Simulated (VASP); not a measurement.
Here is a VASP 6.6.1 calculation.

File INCAR:

```
SYSTEM = SnGe3Te4
ALGO     = Normal         ! electronic algorithm
EDIFF    = 1E-6           ! SCF threshold, eV
ENCUT    = 500            ! plane-wave cutoff, eV
GGA      = PE             ! functional
GGA_COMPAT= .FALSE.      
ISIF     = 2              ! what is computed and relaxed
ISMEAR   = 0              ! smearing method
LASPH    = .TRUE.         ! aspherical terms in the spheres
LCHARG   = .FALSE.        ! write CHGCAR
LREAL    = .FALSE.        ! projectors in reciprocal space
LWAVE    = .FALSE.        ! write WAVECAR
NBANDS   = 50             ! bands
NELM     = 120            ! most SCF steps
PREC     = Accurate       ! precision mode
SIGMA    = 0.2            ! smearing width, eV
```

File KPOINTS:

```
k-points
0
G
  3 3 3
  0 0 0
```

The input POSCAR:

```
SnGe3Te4
1.0
    6.4594357059      0.0000000000      0.0000000000
   -3.2297178529      5.5940354154      0.0000000000
    0.0000000000      0.0000000000      6.0318487534
Sn Ge Te
1 3 4
Direct
    0.0000000000      0.0000000000      0.0000000000
    0.5000000000      0.0000000000      0.0000000000
    0.0000000000      0.5000000000      0.0000000000
    0.5000000000      0.5000000000      0.0000000000
    0.5000000000      0.0000000000      0.5000000000
    0.0000000000      0.5000000000      0.5000000000
    0.5000000000      0.5000000000      0.5000000000
    0.0000000000      0.0000000000      0.5000000000
```

Potentials or basis: VASP PAW PBE potentials, release 64 (Sn_d, Ge_d, Te).

Run with:

```sh
$ cat potpaw_PBE.64/Sn_d/POTCAR potpaw_PBE.64/Ge_d/POTCAR potpaw_PBE.64/Te/POTCAR > POTCAR
$ mpirun -np 1 vasp_std > vasp.out
```

Problem. Estimate the band gap on the k mesh.

Solution. Zero (bands 40 and 41 overlap by 0.70 eV).

Problem. Predict the pressure.

Solution. -0.2 GPa.

Stress tensor (GPa, compression positive):
```
-0.53  0.00  0.00
 0.00 -0.53  0.00
 0.00  0.00  0.37
```

Caveat: the k points lie up to 0.37 Å⁻¹ apart, too coarse for converged energies and pressures of a metal; spin-orbit coupling is left out, which moves the levels of the heavy elements.

Run time: the PBE single point behind this (8 atoms in its input) took 1.7 min (wall time) on one MPI rank of Intel Xeon (Emerald Rapids). The host was shared with other jobs.
